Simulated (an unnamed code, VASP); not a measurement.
**K: VASP beside the unnamed code**

```xyz
2
Lattice="4.6910 0.0000 0.0000 -2.3455 4.0625 0.0000 0.0000 0.0000 7.8300" Properties=species:S:1:pos:R:3 pbc="T T T"
K     0.0000    2.7083    1.9575
K     2.3455    1.3542    5.8725
```

Change from the starting cell: strain -0.0150 x Voigt [1, 1, 0, 0, 0, 0], atoms carried along.

Alike in both runs: task single point; functional PBEsol; k mesh 12 × 12 × 6; occupations gaussian, width 0.15 eV; no spin polarisation.

```csv
,VASP,unnamed code
version,VASP 6.6.1,unnamed code
potentials or method,"VASP PAW PBE potentials, release 64 (K_sv)","scalar-relativistic, plane waves, PAW"
plane-wave cutoff (eV),520,420
valence electrons in the cell,18,18
```

```csv
,VASP,unnamed code,unnamed code less VASP
gap on the k mesh at the Fermi level (eV),none,none,-
pressure (GPa),-0.2,-0.2,+0.01
"traceless stress, the component that is largest in VASP (GPa)",-0.08,-0.08,+0.001
```

VASP's potentials were made for PBE, not for PBEsol. A gap of «none» marks a metal or a gap that the smearing closes.

Run times:

- unnamed code: 7.9 s of wall time on 1 thread (processor not recorded), started by `dft run input.yaml --threads 1 --pin off --max-ram 1228MiB --backend cpu --events-out ev --progress --plain --runs-dir out`.

Each time is that of a single run on a host shared with other jobs, which can slow it. A time includes anything else that the run computed. The unnamed code was a development build. These times show the scale of the cost.
